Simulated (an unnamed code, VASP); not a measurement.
KBr: VASP beside the unnamed code

INCAR

```
SYSTEM = KBr
ALGO = Normal
EDIFF = 1E-6
EDIFFG = -0.005
ENCUT = 600
GGA = RP
IBRION = 2
ISIF = 3
ISMEAR = -1
LASPH = .TRUE.
LCHARG = .FALSE.
LREAL = .FALSE.
LWAVE = .FALSE.
NELM = 100
NSW = 80
PREC = Accurate
SIGMA = 0.05
```

File KPOINTS:

```
k-points
0
G
  7 7 7
  0 0 0
```

File POSCAR:

```
KBr
1.0
    0.0000000000      3.3000000000      3.3000000000
    3.3000000000      0.0000000000      3.3000000000
    3.3000000000      3.3000000000      0.0000000000
Br K
1 1
Direct
    0.5000000000      0.5000000000      0.5000000000
    0.0000000000      0.0000000000      0.0000000000
```

File input.yaml:

```yaml
crystal:
  lattice:
    - [0.0, 3.3, 3.3]
    - [3.3, 0.0, 3.3]
    - [3.3, 3.3, 0.0]
  atoms:
    - { symbol: Br, position: [0.5, 0.5, 0.5] }
    - { symbol: K, position: [0.0, 0.0, 0.0] }
kpoints:
  mp_grid: { grid: [7, 7, 7] }
scf:
  occupations: { method: fermi_dirac, width: 0.05 }
hamiltonian:
  xc: rpbe
  pseudopotentials: { kind: all_electron, lapw: { basis_error: 0.001 } }
output:
  forces: true
  stress: true
relax:
  f_tol: 0.005
  max_steps: 60
  cell: {}
```

Alike in both runs: task relaxation of cell and atoms; functional RPBE; k mesh 7 × 7 × 7; occupations fermi-dirac, width 0.05 eV; no spin polarisation.

|  | VASP | unnamed code |
| --- | --- | --- |
| version | VASP 6.6.1 | unnamed code |
| potentials or method | VASP PAW PBE potentials, release 64 (Br, K_sv), cutoff 600 eV | all-electron LAPW, scalar-relativistic |

VASP gave:

| Property | Result |
| --- | --- |
| relaxed volume (Å³/atom) | 41.52 |
| relaxed cell length with the largest relative difference (Å) | 4.897 |

**Question.** Which values does the unnamed code return?

**Answer.** Relaxed volume (Å³/atom): 41.41; relaxed cell length with the largest relative difference (Å): 4.893.

VASP's potentials were made for PBE, not for RPBE. The unnamed code ran all-electron here, and VASP with PAW potentials.

Noted on VASP's run: the volume moved by over 15 %. Noted on the unnamed code's run: the volume moved by over 15 %.

How long it took:

- unnamed code: 11 s of wall time on 1 thread of an Arm Neoverse V1, started by `dft run input.yaml --threads 1 --pin off --max-ram 3072MiB --backend cpu --events-out ev --progress --plain --runs-dir out`.

Each run was timed once on a shared host, so it is rough. The unnamed code's time covers its whole relaxation, of 5 steps. The unnamed code was a development build. These times show the scale of the cost.
